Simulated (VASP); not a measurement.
The system is Y2Ge.

```
CELL_PARAMETERS angstrom
4.76447 0.00000 0.00000
-2.38224 4.12615 0.00000
0.00000 0.00000 3.35116
ATOMIC_POSITIONS crystal
Y 0.33333 0.66667 0.50000
Y 0.66667 0.33333 0.50000
Ge 0.00000 0.00000 0.00000
```

```yaml
Program: VASP 6.6.1
Task: relaxation of cell and atoms
Functional: PBE
Potentials_or_basis: VASP PAW PBE potentials, release 64 (Y_sv, Ge_d)
Cutoff: 500 eV
k_mesh: 6 × 6 × 6
Occupations: gaussian, width 0.1 eV
Spin: no spin polarisation
```

At the start: pressure 6.1 GPa; volume 21.96 Å³/atom.

Problem. Where does the relaxation end?

Solution. Over 5 steps the energy falls by 127.6 meV/atom and the volume is 24.26 Å³/atom (+10.5 %); space group P6/mmm (No. 191, to 0.1 Å) before and after.

The path:
```
step  energy change (eV)  largest force (eV/Å)  pressure (GPa)  volume (Å³)
   1              0.0000                0.0000            6.13        65.88
   2             -0.3728                0.0000           -0.79        73.93
   3             -0.3738                0.0000           -1.09        74.44
   4             -0.3737                0.0000           -0.97        74.26
   5             -0.3827                0.0000           -0.04        72.78
```

Final structure:
```
CELL_PARAMETERS angstrom
5.13988 0.00000 0.00000
-2.56994 4.45127 0.00000
0.00000 0.00000 3.18104
ATOMIC_POSITIONS crystal
Y 0.33333 0.66667 0.50000
Y 0.66667 0.33333 0.50000
Ge 0.00000 0.00000 0.00000
```

The PBE cell relaxation behind this (3 atoms in its input) needed 3.5 min (wall time) on one MPI rank of Intel Xeon 8481C. Launch command: `mpirun -np 1 vasp_std > vasp.out`. The host was shared with other jobs.
